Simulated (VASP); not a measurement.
# Ti14PtN16 (a cell with a defect) in VASP: single point with PBE

Aim: the single point of Ti14PtN16 (a cell with a defect) with PBE.

Everything below comes from runs of VASP 6.6.1. Logs are shortened: lines on timing, memory, paths and dates and some standing lists are left out, and cuts for length are marked.

## (1) The cell of the first run

The cell holds a defect, 31 atoms: a = 7.355 Å, b = 7.355 Å, c = 7.355 Å, α = 109.47°, β = 109.47°, γ = 109.47°.

## (2) Single point, PBE

Contents of INCAR:

```
SYSTEM = Ti14PtN16
PREC = Accurate
ENCUT = 520
EDIFF = 1E-6
ISMEAR = 1
SIGMA = 0.1
LREAL = Auto
LASPH = .TRUE.
NELM = 120
ALGO = Normal
ISIF = 2
LWAVE = .FALSE.
LCHARG = .TRUE.
GGA = PE
LELF = .TRUE.
LVHAR = .TRUE.
NBANDS = 150
GGA_COMPAT = .FALSE.
```

Contents of KPOINTS:

```
regular mesh
0
G
  3 3 3
  0 0 0
```

Contents of POSCAR:

```
Ti14PtN16
1.0
   -4.2465873400      4.2465873400      4.2465873400
    4.2465873400     -4.2465873400      4.2465873400
    4.2465873400      4.2465873400     -4.2465873400
Pt Ti N
1 14 16
Direct
    0.0702511711      0.1398258267      0.0702748343
   -0.0057390182      0.2486161058      0.7508511061
    0.0043855910      0.5016633699      0.4980982528
    0.0050953931      0.7417756141      0.2471915917
    0.2374328009     -0.0143110934      0.7491228797
    0.2550822532      0.2485439217      0.4985370134
    0.2472480830      0.7418094291      0.0051646366
    0.4915098343     -0.0176978597      0.4915980809
    0.4985398526      0.2486343169      0.2552034528
    0.4980703191      0.5016066646      0.0043533497
    0.4953554445      0.7417267084      0.7374622480
    0.7490180892     -0.0143608922      0.2373659446
    0.7508215609      0.2485884069     -0.0057076123
    0.7573834256      0.5139581032      0.7573799617
    0.7374614117      0.7418183722      0.4953535506
   -0.0026046583     -0.0059910686      0.4974416484
   -0.0239005195      0.2520483352      0.2768317047
   -0.0093202479      0.4953395364     -0.0093098710
   -0.0060542783      0.7318515904      0.7387414510
    0.2538878287     -0.0141191350      0.2539141709
    0.2768021140      0.2520715438     -0.0238683178
    0.2479758091      0.4951482027      0.7480111546
    0.2486326178      0.7524506186      0.5045949920
    0.4973744229     -0.0060091948     -0.0025880314
    0.5007743476      0.2449922105      0.7449950334
    0.5054442935      0.4953309486      0.5054401623
    0.5045804755      0.7524358670      0.2486766726
    0.7327664646     -0.0141282102      0.7327879873
    0.7449927338      0.2449931726      0.5008029924
    0.7479615236      0.4951448627      0.2479832352
    0.7387319709      0.7318651245     -0.0060726982
```

Potentials or basis: VASP PAW PBE potentials, release 64 (Pt, Ti_sv, N).

Launch:

```bash
cat potpaw_PBE.64/Pt/POTCAR potpaw_PBE.64/Ti_sv/POTCAR potpaw_PBE.64/N/POTCAR > POTCAR
mpirun -np 1 vasp_std > vasp.out
```

OUTCAR:

```text
SYSTEM = Ti14PtN16
   PREC = Accurate
   ENCUT = 520
   EDIFF = 1E-6
   ISMEAR = 1
   LREAL = Auto
   LASPH = .TRUE.
   NELM = 120
   ISIF = 2
   GGA = PE

 ion  position               nearest neighbor table
   1  0.070  0.140  0.070-  21 1.93  17 1.93  28 2.40  20 2.40  13 2.67   2 2.67   6 2.67   9 2.67
                             5 3.08  12 3.08
   2  0.994  0.249  0.751-  18 2.08  29 2.11  22 2.14  28 2.15  21 2.17  16 2.17   1 2.67
   3  0.004  0.502  0.498-  17 1.89  19 2.05  23 2.08  22 2.12  30 2.12  29 2.20   5 2.91
   4  0.005  0.742  0.247-  20 2.07  18 2.08  23 2.08  30 2.14  31 2.17  16 2.17   7 2.91
   5  0.237  0.986  0.749-  21 1.96  19 2.07  23 2.08  24 2.12  16 2.13  25 2.24   3 2.91   1 3.08

   6  0.255  0.249  0.499-  26 2.08  25 2.11  22 2.14  20 2.15  17 2.17  16 2.17   1 2.67
   7  0.247  0.742  0.005-  20 2.07  18 2.08  27 2.08  22 2.14  24 2.17  19 2.17   4 2.91
   8  0.492  0.982  0.492-  28 2.03  20 2.03  23 2.07  27 2.07  25 2.15  29 2.15
   9  0.499  0.249  0.255-  26 2.08  29 2.11  30 2.14  20 2.15  21 2.17  24 2.17   1 2.67
  10  0.498  0.502  0.004-  21 1.89  31 2.05  27 2.08  22 2.12  30 2.12  25 2.20  12 2.91
  11  0.495  0.742  0.737-  28 2.07  26 2.08  23 2.08  22 2.14  31 2.17  24 2.17  15 2.91
  12  0.749  0.986  0.237-  17 1.96  31 2.07  27 2.08  24 2.12  16 2.13  29 2.24  10 2.91   1 3.08

  13  0.751  0.249  0.994-  18 2.08  25 2.11  30 2.14  28 2.15  17 2.17  24 2.17   1 2.67
  14  0.757  0.514  0.757-  19 2.02  31 2.02  18 2.06  26 2.06  29 2.18  25 2.18
  15  0.737  0.742  0.495-  28 2.07  26 2.08  27 2.08  30 2.14  16 2.17  19 2.17  11 2.91
  16  0.997  0.994  0.497-   5 2.13  12 2.13  15 2.17   4 2.17   6 2.17   2 2.17
  17  0.976  0.252  0.277-   3 1.89   1 1.93  12 1.96   6 2.17  13 2.17
  18  0.991  0.495  0.991-  14 2.06   4 2.08   7 2.08   2 2.08  13 2.08
  19  0.994  0.732  0.739-  14 2.02   3 2.05   5 2.07   7 2.17  15 2.17
  20  0.254  0.986  0.254-   8 2.03   4 2.07   7 2.07   6 2.15   9 2.15   1 2.40
  21  0.277  0.252  0.976-  10 1.89   1 1.93   5 1.96   9 2.17   2 2.17
  22  0.248  0.495  0.748-  10 2.12   3 2.12   2 2.14   6 2.14  11 2.14   7 2.14
  23  0.249  0.752  0.505-   8 2.07   3 2.08   5 2.08   4 2.08  11 2.08
  24  0.497  0.994  0.997-   5 2.12  12 2.12   7 2.17  11 2.17  13 2.17   9 2.17
  25  0.501  0.245  0.745-   6 2.11  13 2.11   8 2.15  14 2.18  10 2.20   5 2.24
  26  0.505  0.495  0.505-  14 2.06  11 2.08  15 2.08   9 2.08   6 2.08
  27  0.505  0.752  0.249-   8 2.07  10 2.08  12 2.08  15 2.08   7 2.08
  28  0.733  0.986  0.733-   8 2.03  15 2.07  11 2.07  13 2.15   2 2.15   1 2.40
  29  0.745  0.245  0.501-   2 2.11   9 2.11   8 2.15  14 2.18   3 2.20  12 2.24
  30  0.748  0.495  0.248-  10 2.12   3 2.12  13 2.14   9 2.14  15 2.14   4 2.14
  31  0.739  0.732  0.994-  14 2.02  10 2.05  12 2.07  11 2.17   4 2.17

  LATTYP: Found a body centered cubic cell.
 ALAT       =     8.4931746800

  Lattice vectors:

 A1 = (  -4.2465873400,   4.2465873400,   4.2465873400)
 A2 = (   4.2465873400,  -4.2465873400,   4.2465873400)
 A3 = (   4.2465873400,   4.2465873400,  -4.2465873400)

Analysis of symmetry for initial positions (statically):
=====================================================================
 Subroutine PRICEL returns:
 Original cell was already a primitive cell.

 Routine SETGRP: Setting up the symmetry group for a
 body centered cubic supercell.

 Subroutine GETGRP returns: Found  1 space group operations
 (whereof  1 operations were pure point group operations)
 out of a pool of 48 trial point group operations.

The static configuration has the point symmetry C_1 .

Analysis of symmetry for dynamics (positions and initial velocities):
=====================================================================
 Subroutine PRICEL returns:
 Original cell was already a primitive cell.

 Routine SETGRP: Setting up the symmetry group for a
 body centered cubic supercell.

 Subroutine GETGRP returns: Found  1 space group operations
 (whereof  1 operations were pure point group operations)
 out of a pool of 48 trial point group operations.

The dynamic configuration has the point symmetry C_1 .

 Subroutine INISYM returns: Found  1 space group operations
 (whereof  1 operations are pure point group operations),
 and found     1 'primitive' translations

----------------------------------------------------------------------------------------

                                     Primitive cell

  volume of cell :     306.3234

  direct lattice vectors                    reciprocal lattice vectors
    -4.246587340  4.246587340  4.246587340     0.000000000  0.117741603  0.117741603
     4.246587340 -4.246587340  4.246587340     0.117741603  0.000000000  0.117741603
     4.246587340  4.246587340 -4.246587340     0.117741603  0.117741603  0.000000000

  length of vectors
     7.355305032  7.355305032  7.355305032     0.166511772  0.166511772  0.166511772

  position of ions in fractional coordinates (direct lattice)
     0.070251171  0.139825827  0.070274834
     0.994260982  0.248616106  0.750851106
     0.004385591  0.501663370  0.498098253
     0.005095393  0.741775614  0.247191592
     0.237432801  0.985688907  0.749122880
     0.255082253  0.248543922  0.498537013
[... 23 lines left out ...]
     0.747961524  0.495144863  0.247983235
     0.738731971  0.731865124  0.993927302

  ion indices of the primitive-cell ions
   primitive index   ion index
                 1           1
                 2           2
                 3           3
                 4           4
                 5           5
                 6           6
[... 23 lines left out ...]
                30          30
                31          31

----------------------------------------------------------------------------------------

 KPOINTS: regular mesh

Automatic generation of k-mesh.
 Grid dimensions read from file:
 generate k-points for:    3    3    3

 Generating k-lattice:

  Cartesian coordinates                     Fractional coordinates (reciprocal lattice)
     0.000000000  0.039247201  0.039247201     0.333333333  0.000000000  0.000000000
     0.039247201  0.000000000  0.039247201     0.000000000  0.333333333  0.000000000
     0.039247201  0.039247201  0.000000000     0.000000000  0.000000000  0.333333333

  Length of vectors
     0.055503924  0.055503924  0.055503924

  Shift w.r.t. Gamma in fractional coordinates (k-lattice)
     0.000000000  0.000000000  0.000000000

 Subroutine IBZKPT returns following result:
 ===========================================

 Found     14 irreducible k-points:

 Following reciprocal coordinates:
            Coordinates               Weight
  0.000000  0.000000  0.000000      1.000000
  0.333333  0.000000  0.000000      2.000000
  0.000000  0.333333  0.000000      2.000000
  0.000000  0.000000  0.333333      2.000000
  0.333333  0.000000 -0.333333      2.000000
  0.333333 -0.333333  0.000000      2.000000
  0.000000  0.333333 -0.333333      2.000000
  0.333333  0.333333  0.000000      2.000000
  0.000000  0.333333  0.333333      2.000000
  0.333333  0.000000  0.333333      2.000000
 -0.333333 -0.333333 -0.333333      2.000000
 -0.333333  0.333333  0.333333      2.000000
  0.333333 -0.333333  0.333333      2.000000
  0.333333  0.333333 -0.333333      2.000000
   k-points           NKPTS =     14   k-points in BZ     NKDIM =     14   number of bands    NBANDS=    150
   number of dos      NEDOS =    301   number of ions     NIONS =     31
   total plane-waves  NPLWV = 175616
   dimension x,y,z NGX =    56 NGY =   56 NGZ =   56
   dimension x,y,z NGXF=   112 NGYF=  112 NGZF=  112
   ions per type =               1  14  16
   NGX,Y,Z   is equivalent  to a cutoff of  12.66, 12.66, 12.66 a.u.
   NGXF,Y,Z  is equivalent  to a cutoff of  25.31, 25.31, 25.31 a.u.
 SYSTEM =  Ti14PtN16
   PREC   = accura    normal or accurate (medium, high low for compatibility)
   ISTART =      0    job   : 0-new  1-cont  2-samecut
   ICHARG =      2    charge: 1-file 2-atom 10-const
   ISPIN  =      1    spin polarized calculation?
   LNONCOLLINEAR =      F non collinear calculations
   LSORBIT =      F    spin-orbit coupling
   LASPH  =      T    aspherical Exc in radial PAW
   ENCUT  =  520.0 eV  38.22 Ry    6.18 a.u.  13.68 13.68 13.68*2*pi/ulx,y,z
   NELM   =    120;   NELMIN=  2; NELMDL= -5     # of ELM steps
   EDIFF  = 0.1E-05   stopping-criterion for ELM
   LREAL  =      T    real-space projection
   EDIFFG = 0.1E-04   stopping-criterion for IOM
   NSW    =      0    number of steps for IOM
   IBRION =     -1    ionic relax: 0-MD 1-quasi-New 2-CG
   NFREE  =      0    steps in history (QN), initial steepest desc. (CG)
   ISIF   =      2    stress and relaxation
   ISYM   =      2    0-nonsym 1-usesym 2-fastsym
   POTIM  = 0.5000    time-step for ionic-motion
   TEBEG  =    0.0;   TEEND  =   0.0 temperature during run
   PSTRESS=    0.0 pullay stress
   NELECT =     258.0000    total number of electrons
   NUPDOWN=      -1.0000    fix difference up-down
   EMIN   =  10.00;   EMAX   =-10.00  energy-range for DOS
   EFERMI =   0.00;   METHOD = LEGACY
   ISMEAR =     1;   SIGMA  =   0.10  broadening in eV -4-tet -1-fermi 0-gaus
   EFERMI_NEDOS =   21; number of points for ismear=-14 and -15
   IALGO  =     38    algorithm
   IMIX   =      4    mixing-type and parameters
     AMIX     =   0.40;   BMIX     =  1.00
     AMIX_MAG =   1.60;   BMIX_MAG =  1.00
  volume/ion in A,a.u.               =       9.88        66.68
  Fermi-wavevector in a.u.,A,eV,Ry     =   1.546042  2.921596 32.521277  2.390246
  Thomas-Fermi vector in A             =   2.651335
   LORBIT       =      0    0 simple, 1 ext, 2 COOP (PROOUT), +10 PAW based schemes
   GGA     = PE    functional components
   LHFCALC =     F    Hartree Fock is set to
   AEXX    =    0.0000 exact exchange contribution
   IVDW    =     0    specifies the selected vdW correction
   LEPSILON=     F    determine dielectric tensor
   LRPA    =     F    only Hartree local field effects (RPA)
 non-spin polarized calculation
 Methfessel and Paxton  Order N= 1 SIGMA  =   0.10
  energy-cutoff  :      520.00
  volume of cell :      306.32
 maximum number of plane-waves:      8250
   NGX = 27   NGY = 27   NGZ = 27

 number of electron     257.9999996 magnetization

 Free energy of the ion-electron system (eV)
  ---------------------------------------------------
  ext. energy  EPLUGINS =         0.00000000
  ---------------------------------------------------
  free energy    TOTEN  =      -294.44293857 eV

  energy without entropy =     -294.43613219  energy(sigma->0) =     -294.44066978

 E-fermi :  10.5176     XC(G=0): -12.7477

 val. band max:       10.5139441321   @ k =   0.0000   0.3333   0.3333
 cond. band min:      10.5235365519   @ k =   0.3333   0.0000   0.0000
 fundamental gap:      0.0095924199
 Fermi energy:        10.5176398099

 k-point     1 :       0.0000    0.0000    0.0000
  band No.  band energies     occupation
      1     -47.4413      2.00000
      2     -47.4211      2.00000
      3     -47.4119      2.00000
      4     -47.4018      2.00000
      5     -47.2750      2.00000
      6     -47.2286      2.00000
[... 2005 lines left out ...]
    140      11.8318     -0.00000
    141      11.8391     -0.00000
 [bands above 141 left out]

------------------------ aborting loop because EDIFF is reached ----------------------------------------

  FORCE on cell =-STRESS in cart. coord.  units (eV):
  Direction    XX          YY          ZZ          XY          YZ          ZX
  --------------------------------------------------------------------------------------
  -------------------------------------------------------------------------------------
  Total       11.8610238      7.7366880     11.8647342     -0.0036708     -0.0031650     -0.3239853
  in kB       62.0372568     40.4655543     62.0566636     -0.0191996     -0.0165538     -1.6945550
  external PRESSURE =      54.8531582 kB  Pullay stress =       0.0000000 kB

 VOLUME and BASIS-vectors are now :
 -----------------------------------------------------------------------------
  energy-cutoff  :      520.00
  volume of cell :      306.32
      direct lattice vectors                 reciprocal lattice vectors
    -4.246587340  4.246587340  4.246587340     0.000000000  0.117741603  0.117741603
     4.246587340 -4.246587340  4.246587340     0.117741603  0.000000000  0.117741603
     4.246587340  4.246587340 -4.246587340     0.117741603  0.117741603  0.000000000

 POSITION                                       TOTAL-FORCE (eV/Angst)
 -----------------------------------------------------------------------------------
      0.59388      0.00297      0.59368        -0.049556      0.000623     -0.049077
      0.02211      6.35500      2.08943        -0.005740     -0.006545      0.012566
      4.22695      0.00348      0.03376         0.033589      0.000041     -0.016687
      4.17810     -2.07866      2.12193        -0.003127     -0.005674     -0.007525
      6.35875      0.00368      2.01288        -0.009632     -0.006240     -0.010846
      2.08932      2.14485      0.02161         0.013616      0.001712     -0.003339
[... 23 lines left out ...]
     -0.02053      2.12669      4.22588        -0.000509      0.000418      0.000321
      4.19164      4.24996      2.02422         0.008693     -0.000440      0.016637
 -----------------------------------------------------------------------------------
    total drift:                                0.022162      0.016396      0.022122

  FREE ENERGIE OF THE ION-ELECTRON SYSTEM (eV)
  ---------------------------------------------------
  free  energy   TOTEN  =      -294.4429385723 eV

  energy  without entropy=     -294.4361321870  energy(sigma->0) =     -294.44066978
```

Wall time 69 min (1 thread of Intel Xeon 8259CL, shared host); peak memory 0.69 GiB.

What came out:

* Free energy: -294.4429 eV
* Pressure: 5.5 GPa
* Largest force: 0.070 eV/Å
* Band gap on the k mesh: zero (bands 129 and 130 overlap by 0.18 eV)

Forces in eV/Å, atoms in the order of the input:
```
Pt  -0.050  0.001 -0.049
Ti  -0.006 -0.007  0.013
Ti   0.034  0.000 -0.017
Ti  -0.003 -0.006 -0.008
Ti  -0.010 -0.006 -0.011
Ti   0.014  0.002 -0.003
Ti  -0.008 -0.003 -0.004
Ti   0.004  0.016  0.005
Ti  -0.007  0.001  0.014
Ti  -0.017  0.002  0.032
Ti   0.001  0.009 -0.003
Ti  -0.007 -0.004 -0.008
Ti   0.012 -0.006 -0.006
Ti   0.000 -0.001  0.001
Ti  -0.005  0.011 -0.002
N   -0.005 -0.002 -0.003
N    0.028 -0.003  0.001
N    0.001  0.018  0.000
N    0.019 -0.002  0.008
N    0.004 -0.024  0.005
N    0.001 -0.002  0.028
N   -0.001 -0.002  0.000
N   -0.017  0.001  0.006
N   -0.004  0.000 -0.002
N    0.003  0.001 -0.002
N    0.002 -0.018  0.000
N    0.006  0.000 -0.016
N    0.005  0.023  0.004
N   -0.001 -0.001  0.002
N   -0.001  0.000  0.000
N    0.009  0.000  0.017
```

Caveat: spin-orbit coupling is left out, which moves the levels of the heavy elements.
